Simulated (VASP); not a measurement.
# C (a cell with a defect) in VASP: single point with PBEsol

Aim: the single point of C (a cell with a defect) with PBEsol.

Program: VASP 6.6.1. These are calculated values, not measurements. Logs are shortened: lines on timing, memory, paths and dates and some standing lists are left out, and cuts for length are marked.

### 1 The cell of the first run

The cell holds a defect, 63 atoms: a = 7.108 Å, b = 7.108 Å, c = 7.108 Å, α = 90.00°, β = 90.00°, γ = 90.00°.

### 2 Single point, PBEsol

Contents of INCAR:

```
SYSTEM = C
PREC     = Accurate       ! precision mode
ENCUT    = 520            ! plane-wave cutoff, eV
EDIFF    = 1E-6           ! SCF threshold, eV
ISMEAR   = -1             ! smearing method
SIGMA    = 0.05           ! smearing width, eV
LREAL    = Auto         
LASPH    = .True.         ! aspherical terms in the spheres
NELM     = 120            ! most SCF steps
ALGO     = Normal         ! electronic algorithm
ISIF     = 2              ! what is computed and relaxed
LWAVE    = .False.        ! write WAVECAR
LCHARG   = .True.         ! write CHGCAR
GGA      = PS             ! functional
LELF     = .True.         ! ELF
LVHAR    = .True.       
NBANDS   = 163            ! bands
NELECT   = 254.0        
ISYM     = 0            
GGA_COMPAT= .False.
```

Contents of KPOINTS:

```
Automatic mesh
0
Gamma
  1 1 1
  0.25 0.25 0.25
```

Contents of POSCAR:

```
C
1.0
    7.1076060000      0.0000000000      0.0000000000
    0.0000000000      7.1076060000      0.0000000000
    0.0000000000      0.0000000000      7.1076060000
C
63
Direct
    0.0001250000      0.0005210000      0.9998950000
    0.0003960000      0.0003740000      0.5006930000
    0.0000300000      0.5010730000      0.9997880000
    0.0001500000      0.5003410000      0.4999850000
    0.5009310000      0.0003660000      0.0001350000
    0.5003090000      0.0003150000      0.5000770000
    0.5002130000      0.5003380000      0.9999110000
    0.1258900000      0.1258430000      0.1256540000
    0.1254990000      0.1253260000      0.6243170000
    0.1235550000      0.6250780000      0.1233210000
    0.1254710000      0.6250440000      0.6256230000
    0.6245470000      0.1253060000      0.1252410000
    0.6241290000      0.1286020000      0.6238870000
    0.6258600000      0.6250240000      0.1252450000
    0.6348570000      0.6264940000      0.6346300000
    0.2504050000      0.2505600000      0.0000510000
    0.2522270000      0.2546900000      0.5026860000
    0.2505720000      0.7503780000      0.9999180000
    0.2525750000      0.7450910000      0.4988490000
    0.7499520000      0.2507160000      0.9998140000
    0.7479280000      0.2552540000      0.4981750000
    0.7497330000      0.7503090000      0.9998570000
    0.7484020000      0.7461530000      0.5029910000
    0.3756630000      0.3757200000      0.1252870000
    0.3654390000      0.3754590000      0.6349120000
    0.3758050000      0.8759290000      0.1253300000
    0.3772620000      0.8723990000      0.6241180000
    0.8772390000      0.3767570000      0.1234100000
    0.8750380000      0.3760690000      0.6251610000
    0.8748410000      0.8756210000      0.1254590000
    0.8756010000      0.8759970000      0.6242050000
    0.2515140000      0.0015190000      0.2512760000
    0.2512680000      0.9993660000      0.7487890000
    0.2491800000      0.5007090000      0.2489410000
    0.2486050000      0.4988620000      0.7519930000
    0.7490260000      0.9993560000      0.2510330000
    0.7492620000      0.0013310000      0.7490250000
    0.7522360000      0.4988410000      0.2483720000
    0.7502270000      0.5021320000      0.7499930000
    0.3772440000      0.1289480000      0.3769950000
    0.3758820000      0.1254060000      0.8750870000
    0.3647850000      0.6250080000      0.3645630000
    0.3754160000      0.6255170000      0.8752630000
    0.8753510000      0.1253970000      0.3756550000
    0.8748840000      0.1259840000      0.8746510000
    0.8755000000      0.6255100000      0.3751890000
    0.8766570000      0.6249480000      0.8764280000
    0.0002970000      0.2505630000      0.2501640000
    0.0000560000      0.2507130000      0.7497140000
    0.0001520000      0.7503700000      0.2503410000
    0.0000790000      0.7503260000      0.7495090000
    0.5029450000      0.2546800000      0.2519780000
    0.4984320000      0.2552650000      0.7476690000
    0.4990860000      0.7450760000      0.2523440000
    0.5032210000      0.7461580000      0.7481670000
    0.1255240000      0.3757180000      0.3754180000
    0.1236570000      0.3767570000      0.8769880000
    0.1255800000      0.8759310000      0.3755800000
    0.1256880000      0.8756230000      0.8746070000
    0.6352080000      0.3753830000      0.3651530000
    0.6253950000      0.3760610000      0.8747930000
    0.6243550000      0.8723920000      0.3770300000
    0.6244290000      0.8759880000      0.8753500000
```

Potentials or basis: VASP PAW PBE potentials, release 64 (C).

Launch:

```
cat potpaw_PBE.64/C/POTCAR > POTCAR
mpirun -np 1 vasp_std > vasp.out
```

OUTCAR:

```text
SYSTEM = C
   PREC = Accurate
   ENCUT = 520
   EDIFF = 1E-6
   ISMEAR = -1
   LREAL = Auto
   LASPH = .True.
   NELM = 120
   ISIF = 2
   GGA = PS
   NELECT = 254.0
   ISYM = 0

 ion  position               nearest neighbor table
   1  0.000  0.001  1.000-  30 1.54  59 1.54  45 1.54   8 1.55
   2  0.000  0.000  0.501-  31 1.53   9 1.53  58 1.54  44 1.54
   3  0.000  0.501  1.000-  47 1.52  28 1.52  57 1.52  10 1.52
   4  0.000  0.500  0.500-  29 1.54  56 1.54  46 1.54  11 1.54
   5  0.501  0.000  0.000-  63 1.53  12 1.53  26 1.54  41 1.54
   6  0.500  0.000  0.500-  40 1.54  27 1.54  62 1.54  13 1.54
   7  0.500  0.500  1.000-  24 1.54  61 1.54  43 1.54  14 1.54
   8  0.126  0.126  0.126-  48 1.54  16 1.54  32 1.54   1 1.55
   9  0.125  0.125  0.624-   2 1.53  33 1.54  49 1.54  17 1.55
  10  0.124  0.625  0.123-   3 1.52  34 1.54  50 1.54  18 1.54
  11  0.125  0.625  0.626-  19 1.53  51 1.54   4 1.54  35 1.54
  12  0.625  0.125  0.125-   5 1.53  36 1.54  20 1.54  52 1.55
  13  0.624  0.129  0.624-   6 1.54  53 1.54  21 1.54  37 1.55
  14  0.626  0.625  0.125-  54 1.53  22 1.54   7 1.54  38 1.54
  15  0.635  0.626  0.635-  39 1.46  55 1.50  23 1.50
  16  0.250  0.251  0.000-   8 1.54  41 1.54  24 1.54  57 1.54
  17  0.252  0.255  0.503-  25 1.51  56 1.54  40 1.54   9 1.55
  18  0.251  0.750  1.000-  43 1.54  59 1.54  10 1.54  26 1.54
  19  0.253  0.745  0.499-  42 1.51  11 1.53  27 1.55  58 1.56
  20  0.750  0.251  1.000-  45 1.54  61 1.54  12 1.54  28 1.55
  21  0.748  0.255  0.498-  60 1.50  29 1.54  13 1.54  44 1.56
  22  0.750  0.750  1.000-  14 1.54  63 1.54  47 1.54  30 1.54
[... 24 lines left out ...]
  47  0.877  0.625  0.876-   3 1.52  39 1.54  22 1.54  51 1.54
  48  0.000  0.251  0.250-   8 1.54  44 1.54  56 1.54  28 1.54
[... 9 lines left out ...]
  58  0.126  0.876  0.376-   2 1.54  32 1.54  50 1.54  19 1.56
  59  0.126  0.876  0.875-  33 1.54  18 1.54   1 1.54  51 1.54
  60  0.635  0.375  0.365-  38 1.47  21 1.50  52 1.51
  61  0.625  0.376  0.875-   7 1.54  20 1.54  53 1.54  39 1.54
  62  0.624  0.872  0.377-   6 1.54  23 1.54  54 1.55  36 1.55
  63  0.624  0.876  0.875-   5 1.53  22 1.54  37 1.55  55 1.55

IMPORTANT INFORMATION: All symmetrisations will be switched off!
NOSYMM: (Re-)initialisation of all symmetry stuff for point group C_1.

----------------------------------------------------------------------------------------

                                     Primitive cell

  volume of cell :     359.0625

  direct lattice vectors                    reciprocal lattice vectors
     7.107606000  0.000000000  0.000000000     0.140694349  0.000000000  0.000000000
     0.000000000  7.107606000  0.000000000     0.000000000  0.140694349  0.000000000
     0.000000000  0.000000000  7.107606000     0.000000000  0.000000000  0.140694349

  length of vectors
     7.107606000  7.107606000  7.107606000     0.140694349  0.140694349  0.140694349

  position of ions in fractional coordinates (direct lattice)
     0.000125000  0.000521000  0.999895000
     0.000396000  0.000374000  0.500693000
     0.000030000  0.501073000  0.999788000
     0.000150000  0.500341000  0.499985000
     0.500931000  0.000366000  0.000135000
     0.500309000  0.000315000  0.500077000
[... 55 lines left out ...]
     0.624355000  0.872392000  0.377030000
     0.624429000  0.875988000  0.875350000

  ion indices of the primitive-cell ions
   primitive index   ion index
                 1           1
                 2           2
                 3           3
                 4           4
                 5           5
                 6           6
[... 55 lines left out ...]
                62          62
                63          63

----------------------------------------------------------------------------------------

 KPOINTS: Automatic mesh

Automatic generation of k-mesh.
 Grid dimensions read from file:
 generate k-points for:    1    1    1

 Generating k-lattice:

  Cartesian coordinates                     Fractional coordinates (reciprocal lattice)
     0.140694349  0.000000000  0.000000000     1.000000000  0.000000000  0.000000000
     0.000000000  0.140694349  0.000000000     0.000000000  1.000000000  0.000000000
     0.000000000  0.000000000  0.140694349     0.000000000  0.000000000  1.000000000

  Length of vectors
     0.140694349  0.140694349  0.140694349

  Shift w.r.t. Gamma in fractional coordinates (k-lattice)
     0.250000000  0.250000000  0.250000000

 Subroutine IBZKPT returns following result:
 ===========================================

 Found      4 irreducible k-points:

 Following reciprocal coordinates:
            Coordinates               Weight
  0.250000  0.250000  0.250000      2.000000
 -0.250000  0.250000  0.250000      2.000000
 -0.250000 -0.250000  0.250000      2.000000
  0.250000 -0.250000  0.250000      2.000000
   k-points           NKPTS =      4   k-points in BZ     NKDIM =      4   number of bands    NBANDS=    163
   number of dos      NEDOS =    301   number of ions     NIONS =     63
   total plane-waves  NPLWV = 157464
   dimension x,y,z NGX =    54 NGY =   54 NGZ =   54
   dimension x,y,z NGXF=   108 NGYF=  108 NGZF=  108
   ions per type =              63
   NGX,Y,Z   is equivalent  to a cutoff of  12.63, 12.63, 12.63 a.u.
   NGXF,Y,Z  is equivalent  to a cutoff of  25.26, 25.26, 25.26 a.u.
 SYSTEM =  C
   PREC   = accura    normal or accurate (medium, high low for compatibility)
   ISTART =      0    job   : 0-new  1-cont  2-samecut
   ICHARG =      2    charge: 1-file 2-atom 10-const
   ISPIN  =      1    spin polarized calculation?
   LNONCOLLINEAR =      F non collinear calculations
   LSORBIT =      F    spin-orbit coupling
   LASPH  =      T    aspherical Exc in radial PAW
   ENCUT  =  520.0 eV  38.22 Ry    6.18 a.u.  13.22 13.22 13.22*2*pi/ulx,y,z
   NELM   =    120;   NELMIN=  2; NELMDL= -5     # of ELM steps
   EDIFF  = 0.1E-05   stopping-criterion for ELM
   LREAL  =      T    real-space projection
   EDIFFG = 0.1E-04   stopping-criterion for IOM
   NSW    =      0    number of steps for IOM
   IBRION =     -1    ionic relax: 0-MD 1-quasi-New 2-CG
   NFREE  =      0    steps in history (QN), initial steepest desc. (CG)
   ISIF   =      2    stress and relaxation
   ISYM   =      0    0-nonsym 1-usesym 2-fastsym
   POTIM  = 0.5000    time-step for ionic-motion
   TEBEG  =    0.0;   TEEND  =   0.0 temperature during run
   PSTRESS=    0.0 pullay stress
   NELECT =     254.0000    total number of electrons
   NUPDOWN=      -1.0000    fix difference up-down
   EMIN   =  10.00;   EMAX   =-10.00  energy-range for DOS
   EFERMI =   0.00;   METHOD = LEGACY
   ISMEAR =    -1;   SIGMA  =   0.05  broadening in eV -4-tet -1-fermi 0-gaus
   EFERMI_NEDOS =   21; number of points for ismear=-14 and -15
   IALGO  =     38    algorithm
   IMIX   =      4    mixing-type and parameters
     AMIX     =   0.40;   BMIX     =  1.00
     AMIX_MAG =   1.60;   BMIX_MAG =  1.00
  volume/ion in A,a.u.               =       5.70        38.46
  Fermi-wavevector in a.u.,A,eV,Ry     =   1.458689  2.756523 28.950120  2.127774
  Thomas-Fermi vector in A             =   2.575344
   LORBIT       =      0    0 simple, 1 ext, 2 COOP (PROOUT), +10 PAW based schemes
   GGA     = PS    functional components
   LHFCALC =     F    Hartree Fock is set to
   AEXX    =    0.0000 exact exchange contribution
   IVDW    =     0    specifies the selected vdW correction
   LEPSILON=     F    determine dielectric tensor
   LRPA    =     F    only Hartree local field effects (RPA)
 non-spin polarized calculation
  energy-cutoff  :      520.00
  volume of cell :      359.06
 maximum number of plane-waves:      9651
 NGX is ok and might be reduce to    54

 number of electron     254.0000013 magnetization

 Free energy of the ion-electron system (eV)
  ---------------------------------------------------
  ext. energy  EPLUGINS =         0.00000000
  ---------------------------------------------------
  free energy    TOTEN  =      -576.53253139 eV

  energy without entropy =     -576.48257113  energy(sigma->0) =     -576.50755126

 E-fermi :  12.0354     XC(G=0): -13.4415

 val. band max:       11.9096857886   @ k =  -0.2500   0.2500   0.2500
 cond. band min:      12.1613379302   @ k =   0.2500  -0.2500   0.2500
 fundamental gap:      0.2516521417
 Fermi energy:        12.0353824607

 k-point     1 :       0.2500    0.2500    0.2500
  band No.  band energies     occupation
      1     -11.6800      2.00000
      2     -10.5708      2.00000
      3     -10.5560      2.00000
      4     -10.3679      2.00000
      5      -9.4171      2.00000
      6      -9.4111      2.00000
[... 557 lines left out ...]
    138      16.1010      0.00000
    139      16.1290      0.00000
 [bands above 139 left out]

------------------------ aborting loop because EDIFF is reached ----------------------------------------

  FORCE on cell =-STRESS in cart. coord.  units (eV):
  Direction    XX          YY          ZZ          XY          YZ          ZX
  --------------------------------------------------------------------------------------
  -------------------------------------------------------------------------------------
  Total       36.8498682     21.9219141     36.8493412      0.2287649      0.2442646     -0.2666494
  in kB      164.4282692     97.8180541    164.4259175      1.0207750      1.0899363     -1.1898198
  external PRESSURE =     142.2240803 kB  Pullay stress =       0.0000000 kB

 VOLUME and BASIS-vectors are now :
 -----------------------------------------------------------------------------
  energy-cutoff  :      520.00
  volume of cell :      359.06
      direct lattice vectors                 reciprocal lattice vectors
     7.107606000  0.000000000  0.000000000     0.140694349  0.000000000  0.000000000
     0.000000000  7.107606000  0.000000000     0.000000000  0.140694349  0.000000000
     0.000000000  0.000000000  7.107606000     0.000000000  0.000000000  0.140694349

 POSITION                                       TOTAL-FORCE (eV/Angst)
 -----------------------------------------------------------------------------------
      0.00089      0.00370      7.10686         0.066387      0.056371      0.067538
      0.00281      0.00266      3.55873         0.018496      0.080834     -0.264542
      0.00021      3.56143      7.10610         0.040680     -0.072547      0.046360
      0.00107      3.55623      3.55370         0.086456      0.076737      0.064857
      3.56042      0.00260      0.00096        -0.270273      0.081634      0.021642
      3.55600      0.00224      3.55435         0.072134      0.055823      0.072202
[... 55 lines left out ...]
      4.43767      6.20062      2.67978        -0.101081     -0.056112     -0.103401
      4.43820      6.22618      6.22164         0.130882     -0.011301     -0.039327
 -----------------------------------------------------------------------------------
    total drift:                               -0.037454     -0.035337     -0.027764

  FREE ENERGIE OF THE ION-ELECTRON SYSTEM (eV)
  ---------------------------------------------------
  free  energy   TOTEN  =      -576.5325313867 eV

  energy  without entropy=     -576.4825711304  energy(sigma->0) =     -576.50755126
```

It took 6.3 min on 1 thread of Intel Xeon (Emerald Rapids), shared host; peak memory 0.46 GiB.

Results:

- Free energy: -576.5325 eV
- Largest force: 0.740 eV/Å

Forces in eV/Å, atoms in the order of the input:
```
C    0.066  0.056  0.068
C    0.018  0.081 -0.265
C    0.041 -0.073  0.046
C    0.086  0.077  0.065
C   -0.270  0.082  0.022
C    0.072  0.056  0.072
C    0.065  0.074  0.086
C   -0.049 -0.073 -0.052
C   -0.074 -0.079  0.076
C    0.020 -0.132  0.017
C   -0.068 -0.054 -0.050
C    0.077 -0.075 -0.072
C   -0.064 -0.026 -0.064
C   -0.054 -0.050 -0.066
C   -0.147  0.405 -0.149
C    0.096  0.049  0.056
C    0.113  0.135 -0.036
C    0.039  0.089  0.084
C    0.084  0.109 -0.279
C    0.044  0.072  0.050
C    0.066 -0.018 -0.118
C    0.089  0.060  0.075
C    0.004  0.008 -0.194
C   -0.094 -0.092 -0.073
C    0.074 -0.449 -0.106
C    0.174 -0.057 -0.044
C   -0.103 -0.057 -0.100
C   -0.035 -0.149 -0.074
C   -0.061 -0.030 -0.074
C   -0.040 -0.086 -0.029
C   -0.042 -0.013  0.128
C    0.061  0.037  0.059
C    0.099  0.071  0.082
C   -0.034  0.086 -0.033
C    0.228  0.242 -0.165
C    0.083  0.070  0.098
C    0.017  0.091  0.015
C   -0.162  0.243  0.227
C    0.276 -0.170  0.274
C   -0.105 -0.134 -0.106
C    0.058 -0.087 -0.030
C    0.344  0.559  0.342
C   -0.031 -0.107 -0.073
C   -0.035 -0.089  0.054
C   -0.029 -0.096 -0.026
C   -0.076 -0.107 -0.031
C   -0.081 -0.017 -0.082
C    0.054  0.047  0.096
C    0.047  0.074  0.043
C    0.080  0.090  0.037
C    0.073  0.056  0.086
C   -0.037  0.131  0.112
C   -0.123 -0.017  0.064
C   -0.280  0.109  0.082
C   -0.195  0.006  0.002
C   -0.068 -0.091 -0.095
C   -0.074 -0.150 -0.035
C   -0.044 -0.059  0.168
C   -0.029 -0.085 -0.039
C   -0.108 -0.443  0.078
C   -0.070 -0.029 -0.062
C   -0.101 -0.056 -0.103
C    0.131 -0.011 -0.039
```

Levels at points of the mesh, in eV from the Fermi level:
```
           k point  band 125  band 126  band 127  band 128  band 129  band 130
(0.25, 0.25, 0.25)     -3.39     -0.57     -0.13      0.14      2.35      2.37
```

Caveat: the cell carries a net charge on a neutralising background, which shifts energy and pressure; the cell is charged against a uniform background, so pressure and absolute levels hang on convention; the PAW data sets were made with another functional, which shifts forces and pressure a little.
